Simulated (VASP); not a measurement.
Write the native input for VASP 6.6.1 that does the following.

```
Task                   : relaxation of cell and atoms
Functional             : PBEsol
Potentials or basis    : VASP PAW PBE potentials, release 64 (Be)
Cutoff                 : 600 eV
k mesh                 : 30 × 30 × 30
Occupations            : gaussian, width 0.1 eV
Spin                   : no spin polarisation
Dipole correction      : no
Further INCAR settings : ALGO = Fast; EDIFF = 1e-06; IBRION = 2; EDIFFG = -0.01; NSW = 100; ISIF = 3
```

The structure of Be lies in POSCAR:

```
Be
1.0
    0.0000000000      1.5730955712      1.5730955712
    1.5730955712      0.0000000000      1.5730955712
    1.5730955712      1.5730955712      0.0000000000
Be
1
Direct
    0.0000000000      0.0000000000      0.0000000000
```

This isn't the form of Be at room conditions, which is hcp.

One way to write it, as run:

INCAR

```
PREC = Accurate ; ENCUT = 600
EDIFF = 1E-6 ; ISMEAR = 0
SIGMA = 0.1 ; LREAL = F
LASPH = T ; NELM = 80
ALGO = Fast ; ISIF = 3
LWAVE = F ; LCHARG = F
GGA = PS ; IBRION = 2
NSW = 100 ; EDIFFG = -0.01
```

KPOINTS

```
regular mesh
0
Gamma
  30 30 30
```

Potentials or basis: VASP PAW PBE potentials, release 64 (Be).

Launch:

```console
$ cat potpaw_PBE.64/Be/POTCAR > POTCAR
$ mpirun -np 1 vasp_std > vasp.out
```

Results of the run:

```json
{
  "Relaxed volume": "7.81 Å³/atom",
  "Relaxed cell": "a = 2.227 Å, b = 2.227 Å, c = 2.227 Å, α = 60.00°, β = 60.00°, γ = 60.00°",
  "Space group after relaxing (to 0.1 Å)": "Fm-3m (No. 225)",
  "Energy gained by relaxing": "0.0 meV/atom",
  "Ionic steps": "2",
  "Pressure after relaxing": "0.1 GPa",
  "Band gap on the k mesh": "zero (bands 1 and 2 overlap by 0.70 eV)"
}
```

Caveat: the PAW data sets were made with another functional, which shifts forces and pressure a little.

Run time: 50 s on 1 thread of Intel Xeon 8259CL, with other jobs on the host, peak memory 0.15 GiB.
